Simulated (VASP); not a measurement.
# TiSe2 (P-3m1) in VASP: a series of runs

Aim: see how the results for TiSe2 move with the level of theory and the settings. Levels: PBE, PBE+D2, PBE+TS, revPBE+D4. Tasks: single point.

All numbers are computed with VASP 6.6.1; they aren't measurements. Logs are shortened: lines on timing, memory, paths and dates and some standing lists are left out, and cuts for length are marked.

## 1. The cell of the first run

It takes space group P-3m1 (No. 164, trigonal). Conventional cell: a = 3.536 Å, b = 3.536 Å, c = 6.004 Å, α = 90.00°, β = 90.00°, γ = 120.00°. Within 3.4 Å of Se (site symmetry 3m) lie 3 Ti at 2.55 Å. Within 3.4 Å of Ti (site symmetry -3m) lie 6 Se at 2.55 Å.

## 2. Single point, PBE

INCAR reads:

```
PREC = Accurate
ENCUT = 500
EDIFF = 1E-6
ISMEAR = -1
SIGMA = 0.02
LREAL = False
LASPH = True
NELM = 120
ALGO = Normal
ISIF = 2
LWAVE = False
LCHARG = False
GGA = PE
NBANDS = 19
GGA_COMPAT = False
```

KPOINTS reads:

```
Automatic mesh
0
Gamma
  6 6 4
```

POSCAR reads:

```
TiSe2
1.0
    3.5360000000      0.0000000000      0.0000000000
   -1.7680000000      3.0622658278      0.0000000000
    0.0000000000      0.0000000000      6.0040000000
Se Ti
2 1
Direct
    0.6666666667      0.3333333333      0.7448000000
    0.3333333333      0.6666666667      0.2552000000
    0.0000000000      0.0000000000      0.0000000000
```

Potentials or basis: VASP PAW PBE potentials, release 64 (Se, Ti_sv).

The run is started by

```bash
> cat potpaw_PBE.64/Se/POTCAR potpaw_PBE.64/Ti_sv/POTCAR > POTCAR
> mpirun -np 1 vasp_std > vasp.out
```

OUTCAR:

```text
PREC = Accurate
   ENCUT = 500
   EDIFF = 1E-6
   ISMEAR = -1
   LREAL = False
   LASPH = True
   NELM = 120
   ISIF = 2
   GGA = PE

 ion  position               nearest neighbor table
   1  0.667  0.333  0.745-   3 2.55   3 2.55   3 2.55
   2  0.333  0.667  0.255-   3 2.55   3 2.55   3 2.55
   3  0.000  0.000  0.000-   1 2.55   2 2.55   1 2.55   2 2.55   1 2.55   2 2.55

  LATTYP: Found a hexagonal cell.
 ALAT       =     3.5360000000
 C/A-ratio  =     1.6979638009

  Lattice vectors:

 A1 = (   3.5360000000,   0.0000000000,   0.0000000000)
 A2 = (  -1.7680000000,   3.0622658278,   0.0000000000)
 A3 = (   0.0000000000,   0.0000000000,   6.0040000000)

Analysis of symmetry for initial positions (statically):
=====================================================================
 Subroutine PRICEL returns:
 Original cell was already a primitive cell.

 Routine SETGRP: Setting up the symmetry group for a
 hexagonal supercell.

 Subroutine GETGRP returns: Found 12 space group operations
 (whereof 12 operations were pure point group operations)
 out of a pool of 24 trial point group operations.

The static configuration has the point symmetry D_3d.

Analysis of symmetry for dynamics (positions and initial velocities):
=====================================================================
 Subroutine PRICEL returns:
 Original cell was already a primitive cell.

 Routine SETGRP: Setting up the symmetry group for a
 hexagonal supercell.

 Subroutine GETGRP returns: Found 12 space group operations
 (whereof 12 operations were pure point group operations)
 out of a pool of 24 trial point group operations.

The dynamic configuration has the point symmetry D_3d.

 Subroutine INISYM returns: Found 12 space group operations
 (whereof 12 operations are pure point group operations),
 and found     1 'primitive' translations

----------------------------------------------------------------------------------------

                                     Primitive cell

  volume of cell :      65.0123

  direct lattice vectors                    reciprocal lattice vectors
     3.536000000  0.000000000  0.000000000     0.282805430  0.163277791  0.000000000
    -1.768000000  3.062265828  0.000000000     0.000000000  0.326555582  0.000000000
     0.000000000  0.000000000  6.004000000     0.000000000  0.000000000  0.166555630

  length of vectors
     3.536000000  3.536000000  6.004000000     0.326555582  0.326555582  0.166555630

  position of ions in fractional coordinates (direct lattice)
     0.666666667  0.333333333  0.744800000
     0.333333333  0.666666667  0.255200000
     0.000000000  0.000000000  0.000000000

  ion indices of the primitive-cell ions
   primitive index   ion index
                 1           1
                 2           2
                 3           3

----------------------------------------------------------------------------------------

 KPOINTS: Automatic mesh

Automatic generation of k-mesh.
 Grid dimensions read from file:
 generate k-points for:    6    6    4

 Generating k-lattice:

  Cartesian coordinates                     Fractional coordinates (reciprocal lattice)
     0.047134238  0.027212965  0.000000000     0.166666667  0.000000000  0.000000000
     0.000000000  0.054425930  0.000000000     0.000000000  0.166666667  0.000000000
     0.000000000  0.000000000  0.041638907     0.000000000  0.000000000  0.250000000

  Length of vectors
     0.054425930  0.054425930  0.041638907

  Shift w.r.t. Gamma in fractional coordinates (k-lattice)
     0.000000000  0.000000000  0.000000000

 Subroutine IBZKPT returns following result:
 ===========================================

 Found     24 irreducible k-points:

 Following reciprocal coordinates:
            Coordinates               Weight
  0.000000  0.000000  0.000000      1.000000
  0.166667 -0.000000  0.000000      6.000000
  0.333333 -0.000000  0.000000      6.000000
  0.500000 -0.000000  0.000000      3.000000
  0.166667  0.166667  0.000000      6.000000
  0.333333  0.166667  0.000000     12.000000
[... 16 lines left out ...]
  0.333333  0.166667  0.500000     12.000000
  0.333333  0.333333  0.500000      2.000000
   k-points           NKPTS =     24   k-points in BZ     NKDIM =     24   number of bands    NBANDS=     19
   number of dos      NEDOS =    301   number of ions     NIONS =      3
   total plane-waves  NPLWV =  37632
   dimension x,y,z NGX =    28 NGY =   28 NGZ =   48
   dimension x,y,z NGXF=    56 NGYF=   56 NGZF=   96
   ions per type =               2   1
   NGX,Y,Z   is equivalent  to a cutoff of  13.16, 13.16, 13.29 a.u.
   NGXF,Y,Z  is equivalent  to a cutoff of  26.33, 26.33, 26.58 a.u.
 SYSTEM =  unknown system
   PREC   = accura    normal or accurate (medium, high low for compatibility)
   ISTART =      0    job   : 0-new  1-cont  2-samecut
   ICHARG =      2    charge: 1-file 2-atom 10-const
   ISPIN  =      1    spin polarized calculation?
   LNONCOLLINEAR =      F non collinear calculations
   LSORBIT =      F    spin-orbit coupling
   LASPH  =      T    aspherical Exc in radial PAW
   ENCUT  =  500.0 eV  36.75 Ry    6.06 a.u.   6.45  6.45 10.95*2*pi/ulx,y,z
   NELM   =    120;   NELMIN=  2; NELMDL= -5     # of ELM steps
   EDIFF  = 0.1E-05   stopping-criterion for ELM
   LREAL  =      F    real-space projection
   EDIFFG = 0.1E-04   stopping-criterion for IOM
   NSW    =      0    number of steps for IOM
   IBRION =     -1    ionic relax: 0-MD 1-quasi-New 2-CG
   NFREE  =      0    steps in history (QN), initial steepest desc. (CG)
   ISIF   =      2    stress and relaxation
   ISYM   =      2    0-nonsym 1-usesym 2-fastsym
   POTIM  = 0.5000    time-step for ionic-motion
   TEBEG  =    0.0;   TEEND  =   0.0 temperature during run
   PSTRESS=    0.0 pullay stress
   NELECT =      24.0000    total number of electrons
   NUPDOWN=      -1.0000    fix difference up-down
   EMIN   =  10.00;   EMAX   =-10.00  energy-range for DOS
   EFERMI =   0.00;   METHOD = LEGACY
   ISMEAR =    -1;   SIGMA  =   0.02  broadening in eV -4-tet -1-fermi 0-gaus
   EFERMI_NEDOS =   21; number of points for ismear=-14 and -15
   IALGO  =     38    algorithm
   IMIX   =      4    mixing-type and parameters
     AMIX     =   0.40;   BMIX     =  1.00
     AMIX_MAG =   1.60;   BMIX_MAG =  1.00
  volume/ion in A,a.u.               =      21.67       146.24
  Fermi-wavevector in a.u.,A,eV,Ry     =   1.174393  2.219280 18.765127  1.379198
  Thomas-Fermi vector in A             =   2.310790
   LORBIT       =      0    0 simple, 1 ext, 2 COOP (PROOUT), +10 PAW based schemes
   GGA     = PE    functional components
   LHFCALC =     F    Hartree Fock is set to
   AEXX    =    0.0000 exact exchange contribution
   IVDW    =     0    specifies the selected vdW correction
   LEPSILON=     F    determine dielectric tensor
   LRPA    =     F    only Hartree local field effects (RPA)
 non-spin polarized calculation
  energy-cutoff  :      500.00
  volume of cell :       65.01
 maximum number of plane-waves:      1672
 NGX is ok and might be reduce to    28
   NGX = 13   NGY = 13   NGZ = 21

 number of electron      24.0000001 magnetization

 Free energy of the ion-electron system (eV)
  ---------------------------------------------------
  ext. energy  EPLUGINS =         0.00000000
  ---------------------------------------------------
  free energy    TOTEN  =       -18.16249532 eV

  energy without entropy =      -18.15999195  energy(sigma->0) =      -18.16124363

 E-fermi :   4.8203     XC(G=0):  -9.9975

 val. band max:        4.8181055275   @ k =   0.5000  -0.0000   0.2500
 cond. band min:       4.8241289098   @ k =   0.0000   0.3333   0.2500
 fundamental gap:      0.0060233823
 Fermi energy:         4.8202610819

 k-point     1 :       0.0000    0.0000    0.0000
  band No.  band energies     occupation
      1     -52.8132      2.00000
      2     -29.0408      2.00000
      3     -29.0281      2.00000
      4     -29.0281      2.00000
      5      -9.1618      2.00000
      6      -7.7344      2.00000
[... 11 lines left out ...]
     18      10.4455      0.00000
     19      10.6303      0.00000

 k-point     2 :       0.1667   -0.0000    0.0000
  band No.  band energies     occupation
      1     -52.8113      2.00000
      2     -29.0503      2.00000
      3     -29.0360      2.00000
      4     -29.0331      2.00000
      5      -8.8711      2.00000
      6      -7.6393      2.00000
[... 11 lines left out ...]
     18      11.7582      0.00000
     19      12.0559      0.00000

 k-point     3 :       0.3333   -0.0000    0.0000
  band No.  band energies     occupation
      1     -52.8076      2.00000
      2     -29.0942      2.00000
      3     -29.0431      2.00000
      4     -29.0263      2.00000
      5      -8.1598      2.00000
      6      -7.4644      2.00000
[... 11 lines left out ...]
     18      11.4964      0.00000
     19      11.9497      0.00000

 k-point     4 :       0.5000   -0.0000    0.0000
  band No.  band energies     occupation
      1     -52.8057      2.00000
      2     -29.1161      2.00000
      3     -29.0481      2.00000
      4     -29.0215      2.00000
      5      -7.5697      2.00000
      6      -7.5260      2.00000
[... 11 lines left out ...]
     18      11.0173      0.00000
     19      11.6090      0.00000

 k-point     5 :       0.1667    0.1667    0.0000
  band No.  band energies     occupation
      1     -52.8085      2.00000
      2     -29.0790      2.00000
      3     -29.0450      2.00000
      4     -29.0287      2.00000
      5      -8.3667      2.00000
      6      -7.4980      2.00000
[... 11 lines left out ...]
     18      12.6717      0.00000
     19      13.2576      0.00000

 k-point     6 :       0.3333    0.1667    0.0000
  band No.  band energies     occupation
      1     -52.8057      2.00000
      2     -29.1046      2.00000
      3     -29.0596      2.00000
      4     -29.0216      2.00000
      5      -7.6989      2.00000
      6      -7.4025      2.00000
[... 11 lines left out ...]
     18      11.3027      0.00000
     19      12.7085      0.00000

 k-point     7 :       0.3333    0.3333    0.0000
  band No.  band energies     occupation
      1     -52.8048      2.00000
      2     -29.0888      2.00000
      3     -29.0888      2.00000
      4     -29.0193      2.00000
      5      -7.4066      2.00000
      6      -7.4066      2.00000
[... 11 lines left out ...]
     18      10.5525      0.00000
     19      13.9685      0.00000

 k-point     8 :       0.0000    0.0000    0.2500
  band No.  band energies     occupation
      1     -52.8132      2.00000
      2     -29.0408      2.00000
      3     -29.0281      2.00000
      4     -29.0281      2.00000
      5      -9.0177      2.00000
      6      -7.9696      2.00000
[... 256 lines left out ...]
 k-point    20 :       0.3333   -0.0000    0.5000
  band No.  band energies     occupation
      1     -52.8076      2.00000
      2     -29.0942      2.00000
      3     -29.0431      2.00000
      4     -29.0264      2.00000
      5      -7.9093      2.00000
      6      -7.7487      2.00000
[... 11 lines left out ...]
     18      10.9004      0.00000
     19      11.3646      0.00000

 k-point    21 :       0.5000   -0.0000    0.5000
  band No.  band energies     occupation
      1     -52.8057      2.00000
      2     -29.1161      2.00000
      3     -29.0481      2.00000
      4     -29.0216      2.00000
      5      -7.6741      2.00000
      6      -7.3976      2.00000
[... 11 lines left out ...]
     18       9.9246      0.00000
     19      10.8271      0.00000

 k-point    22 :       0.1667    0.1667    0.5000
  band No.  band energies     occupation
      1     -52.8085      2.00000
      2     -29.0790      2.00000
      3     -29.0450      2.00000
      4     -29.0287      2.00000
      5      -8.0407      2.00000
      6      -7.8876      2.00000
[... 11 lines left out ...]
     18      12.5272      0.00000
     19      12.6558      0.00000

 k-point    23 :       0.3333    0.1667    0.5000
  band No.  band energies     occupation
      1     -52.8057      2.00000
      2     -29.1045      2.00000
      3     -29.0596      2.00000
      4     -29.0216      2.00000
      5      -7.6186      2.00000
      6      -7.4773      2.00000
[... 11 lines left out ...]
     18      11.0760      0.00000
     19      11.7630      0.00000

 k-point    24 :       0.3333    0.3333    0.5000
  band No.  band energies     occupation
      1     -52.8048      2.00000
      2     -29.0888      2.00000
      3     -29.0888      2.00000
      4     -29.0193      2.00000
      5      -7.4029      2.00000
      6      -7.4029      2.00000
[... 11 lines left out ...]
     18      11.7877      0.00000
     19      11.7877      0.00000

------------------------ aborting loop because EDIFF is reached ----------------------------------------

  FORCE on cell =-STRESS in cart. coord.  units (eV):
  Direction    XX          YY          ZZ          XY          YZ          ZX
  --------------------------------------------------------------------------------------
  -------------------------------------------------------------------------------------
  Total        0.3704942      0.3704942      1.1529354     -0.0000000      0.0000000      0.0000000
  in kB        9.1305344      9.1305344     28.4131737     -0.0000000      0.0000000      0.0000000
  external PRESSURE =      15.5580808 kB  Pullay stress =       0.0000000 kB

 VOLUME and BASIS-vectors are now :
 -----------------------------------------------------------------------------
  energy-cutoff  :      500.00
  volume of cell :       65.01
      direct lattice vectors                 reciprocal lattice vectors
     3.536000000  0.000000000  0.000000000     0.282805430  0.163277791  0.000000000
    -1.768000000  3.062265828  0.000000000     0.000000000  0.326555582  0.000000000
     0.000000000  0.000000000  6.004000000     0.000000000  0.000000000  0.166555630

 POSITION                                       TOTAL-FORCE (eV/Angst)
 -----------------------------------------------------------------------------------
      1.76800      1.02076      4.47178         0.000000      0.000000     -0.120125
     -0.00000      2.04151      1.53222        -0.000000      0.000000      0.120125
      0.00000      0.00000      0.00000        -0.000000      0.000000      0.000000
 -----------------------------------------------------------------------------------
    total drift:                                0.000000     -0.000000     -0.000000

  FREE ENERGIE OF THE ION-ELECTRON SYSTEM (eV)
  ---------------------------------------------------
  free  energy   TOTEN  =       -18.1624953203 eV

  energy  without entropy=      -18.1599919450  energy(sigma->0) =      -18.16124363
```

It took 46 s on 1 thread of AMD EPYC 7R43 (Zen 3), shared host; peak memory 0.15 GiB.

What came out:

```yaml
Free_energy: -18.1625 eV
Pressure: 1.6 GPa
Largest_force: 0.120 eV/Å
Band_gap_on_the_k_mesh: zero (bands 12 and 13 overlap by 0.62 eV)
```

Forces on the atoms (eV/Å):
```
Se   0.000  0.000 -0.120
Se   0.000  0.000  0.120
Ti   0.000  0.000  0.000
```

Stress tensor (GPa, compression positive):
```
0.91 0.00 0.00
0.00 0.91 0.00
0.00 0.00 2.84
```

Levels at points of the mesh, in eV from the Fermi level:
| k point | band 9 | band 10 | band 11 | band 12 | band 13 | band 14 | band 15 | band 16 |
| --- | --- | --- | --- | --- | --- | --- | --- | --- |
| (0.00, 0.00, 0.00) | -2.34 | 0.16 | 0.43 | 0.43 | 0.44 | 0.44 | 0.62 | 3.29 |
| (0.50, 0.00, 0.00) | -2.78 | -2.72 | -2.31 | -1.41 | 0.07 | 1.33 | 1.71 | 3.18 |
| (0.00, 0.00, 0.50) | -2.28 | -2.28 | 0.23 | 0.23 | 0.42 | 0.42 | 1.20 | 3.61 |
| (0.50, 0.00, 0.50) | -2.73 | -2.52 | -1.23 | -1.02 | -0.18 | 1.32 | 1.68 | 3.07 |

Caveat: this functional lacks dispersion, which binds the layers, so the pressure and a relaxed spacing across them are unreliable.

(Continued in part 2 of 2.)
